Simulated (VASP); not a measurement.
Crystal: Tb4WO.

```
Tb W O
1.0
     3.47201    0.00000    0.00000
     0.00000    3.47201    0.00000
     0.00000    0.00000   10.12714
Tb W O
4 1 1
Cartesian
  1.7360 1.7360 2.4642
  0.0000 0.0000 7.5354
  1.7360 1.7360 9.2993
  0.0000 0.0000 0.7648
  1.7360 1.7360 6.5494
  0.0000 0.0000 3.7683
```

The cell was generated, and may not be a known phase.

```yaml
Program: VASP 6.6.1
Task: relaxation of cell and atoms
Functional: PBE
Potentials_or_basis: VASP PAW PBE potentials, release 64 (Tb_3, W_sv, O), 4f in core
Cutoff: 600 eV
k_mesh: 5 × 5 × 2
Occupations: gaussian, width 0.2 eV
Spin: no spin polarisation
```

At the start: pressure 19.9 GPa; volume 20.35 Å³/atom.

How do energy, volume and symmetry change on relaxing?

Over 18 steps the energy falls by 1221.8 meV/atom and the volume is 24.70 Å³/atom (+21.4 %); space group P4mm (No. 99, to 0.1 Å) before and after.

The path:
| step | energy change (eV) | largest force (eV/Å) | pressure (GPa) | volume (Å³) |
| --- | --- | --- | --- | --- |
| 1 | 0.0000 | 6.9993 | 19.94 | 122.08 |
| 2 | -3.5059 | 2.7069 | -6.16 | 172.48 |
| 3 | -3.5722 | 3.2003 | -4.07 | 164.34 |
| 4 | -4.8662 | 2.4602 | -3.35 | 158.30 |
| 5 | -6.6138 | 1.5674 | 1.87 | 144.08 |
| 6 | -6.6429 | 2.1030 | 3.86 | 141.09 |
| 7 | -6.7714 | 2.4729 | -0.53 | 153.50 |
| 8 | -6.9119 | 1.2772 | 0.49 | 148.33 |
| 9 | -7.1128 | 0.7624 | -0.96 | 150.20 |
| 10 | -7.1722 | 0.8750 | -2.16 | 151.98 |
| 11 | -7.2479 | 0.3330 | 1.04 | 145.15 |
| 12 | -7.2500 | 0.3801 | 0.57 | 146.06 |
| 13 | -7.2839 | 0.2823 | 0.41 | 146.69 |
| 14 | -7.3214 | 0.2686 | 0.17 | 148.26 |
| 15 | -7.3280 | 0.1019 | -0.47 | 149.30 |
| 16 | -7.3281 | 0.1030 | -0.44 | 149.25 |
| 17 | -7.3295 | 0.1088 | 0.32 | 147.55 |
| 18 | -7.3307 | 0.0532 | 0.01 | 148.23 |

Final structure:
```xyz
6
Lattice="3.6448 0.0000 0.0000 0.0000 3.6448 0.0000 0.0000 0.0000 11.1581" Properties=species:S:1:pos:R:3 pbc="T T T"
Tb    1.8224    1.8224    3.9882
Tb    0.0000    0.0000    7.8154
Tb    1.8224    1.8224   10.0462
Tb    0.0000    0.0000    1.3186
W     1.8224    1.8224    6.8015
O     0.0000    0.0000    3.5043
```

Caveat: the k points lie up to 0.34 Å⁻¹ apart in the final cell; the volume moved by over 15 % at a fixed basis, so the end points are rough; the run has no spin polarisation; the relaxation stopped at a loose force limit of 0.08 eV/Å, so its end isn't a converged minimum.

Run time: the PBE cell relaxation behind this (6 atoms in its input) took 19 min of wall time on one MPI rank of AMD EPYC 7R43 (Zen 3). Launch command: `mpirun -np 1 vasp_std > vasp.out`. The host was shared with other jobs.
